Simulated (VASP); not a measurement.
A run of VASP 6.6.1 is set up as follows.

INCAR

```
SYSTEM = NbAl
PREC = Accurate
ENCUT = 500
EDIFF = 1E-6
ISMEAR = 0
SIGMA = 0.1
LREAL = .False.
LASPH = .True.
NELM = 120
ALGO = Normal
ISIF = 2
LWAVE = .False.
LCHARG = .False.
GGA = PE
NBANDS = 15
GGA_COMPAT = .False.
```

Contents of KPOINTS:

```
regular mesh
0
Gamma
  9 9 4
  0 0 0
```

Contents of POSCAR:

```
NbAl
1.0
    2.7989534763      0.0000000000      0.0000000000
   -1.3994767381      2.4239648144      0.0000000000
    0.0000000000      0.0000000000      4.2146317518
Al Nb
1 1
Direct
    0.0000000000      0.0000000000      0.0000000000
    0.3333333300      0.6666666700      0.5000000000
```

Potentials or basis: VASP PAW PBE potentials, release 64 (Al, Nb_sv).

The run is started by

```console
$ cat potpaw_PBE.64/Al/POTCAR potpaw_PBE.64/Nb_sv/POTCAR > POTCAR
$ mpirun -np 1 vasp_std > vasp.out
```

Problem. Predict the band gap on the k mesh.

Solution. Zero (bands 8 and 9 overlap by 2.22 eV).

Problem. Predict the pressure.

Solution. 40.3 GPa.

Stress tensor (GPa, compression positive):
```
33.78  0.00  0.00
 0.00 33.78  0.00
 0.00  0.00 53.48
```

Caveat: the k points lie up to 0.37 Å⁻¹ apart, too coarse for converged energies and pressures of a metal; the cell differs from its parent crystal (Sc replaced by Al, lengths x 0.912, strained).

Cost: the PBE single point behind this (2 atoms in its input) took 19 s of wall time on one MPI rank of Intel Xeon 8481C. The host was shared with other jobs.
